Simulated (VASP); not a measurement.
## Pt: single point with PBE

The system is Pt.

```
Pt
1.0
     2.62495    0.00000    0.00000
     0.00000    2.62495    0.00000
     0.00000    0.00000    2.62495
Pt
1
Direct
  0.00000 0.00000 0.00000
```

```
Program             : VASP 6.6.1
Task                : single point
Functional          : PBE
Potentials or basis : VASP PAW PBE potentials, release 64 (Pt)
Cutoff              : 520 eV
k mesh              : 12 × 12 × 12
Occupations         : fermi-dirac, width 0.08 eV
Spin                : no spin polarisation
```

The pressure is -0.5 GPa and the band gap on the k mesh is zero (band 5 reaches 10.21 eV, above the bottom of band 6 at 7.22 eV).

Levels at points of the mesh, in eV from the Fermi level:
```tsv
k point	band 1	band 2	band 3	band 4	band 5	band 6	band 7	band 8	band 9	band 10
(0.00, 0.00, 0.00)	-8.31	-5.55	-5.55	0.33	0.33	0.33	15.22	15.22	15.22	20.91
(0.50, 0.00, 0.00)	-5.72	-4.98	-1.79	-1.79	-0.42	0.54	4.46	16.55	19.54	21.01
(0.50, 0.50, 0.00)	-5.70	-4.53	-1.40	-1.40	1.94	4.53	4.53	9.49	13.41	21.41
(0.50, 0.50, 0.50)	-4.72	-4.72	-4.72	2.08	2.08	10.03	10.03	10.03	10.06	16.50
```

It took 12 s on 1 thread of Intel(R) Xeon(R) Platinum 8259CL CPU @ 2.50GHz (Skylake/Cascade Lake), on a shared host, peak memory 0.13 GiB.

Caveat: spin-orbit coupling is left out, which moves the levels of the heavy elements.
